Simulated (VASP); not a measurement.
Write the native input for VASP 6.6.1 that does the following.

```yaml
Task: single point
Functional: PBE
Potentials_or_basis: VASP PAW PBE potentials, release 64 (Pt)
Cutoff: 500 eV
k_mesh: 12 × 12 × 12
Occupations: fermi-dirac, width 0.08 eV
Spin: no spin polarisation
Dipole_correction: no
Further_INCAR_settings: ALGO = Normal; EDIFF = 1e-06; NBANDS = 11
```

The structure of Pt lies in POSCAR:

```
Pt
1.0
    2.6511969000      0.0000000000      0.0000000000
    0.0000000000      2.6511969000      0.0000000000
    0.0000000000      0.0000000000      2.6249474257
Pt
1
Direct
    0.0000000000      0.0000000000      0.0000000000
```

This isn't the form of Pt at room conditions, which is fcc.

This cell differs from its parent crystal: x and y stretched by +1 %, z held.

The input as run:

INCAR

```
PREC = Accurate
ENCUT = 500
EDIFF = 1E-6
ISMEAR = -1
SIGMA = 0.08
LREAL = F
LASPH = T
NELM = 120
ALGO = Normal
ISIF = 2
LWAVE = F
LCHARG = F
GGA = PE
NBANDS = 11
GGA_COMPAT = F
```

KPOINTS

```
regular mesh
0
Gamma
  12 12 12
```

Potentials or basis: VASP PAW PBE potentials, release 64 (Pt).

Launch:

```console
$ cat potpaw_PBE.64/Pt/POTCAR > POTCAR
$ mpirun -np 1 vasp_std > vasp.out
```

Results of the run:

| Property | Result |
| --- | --- |
| Pressure | -3.9 GPa |
| Band gap on the k mesh | zero (bands 5 and 6 overlap by 2.95 eV) |

Caveat: the cell differs from its parent crystal (x and y stretched by +1 %, z held); the cell stands under tension; spin-orbit coupling is left out, which moves the levels of the heavy elements.

Run time: 22 s on 1 thread of Intel(R) Xeon(R) Processor (Emerald Rapids), on a shared host, peak memory 0.15 GiB.
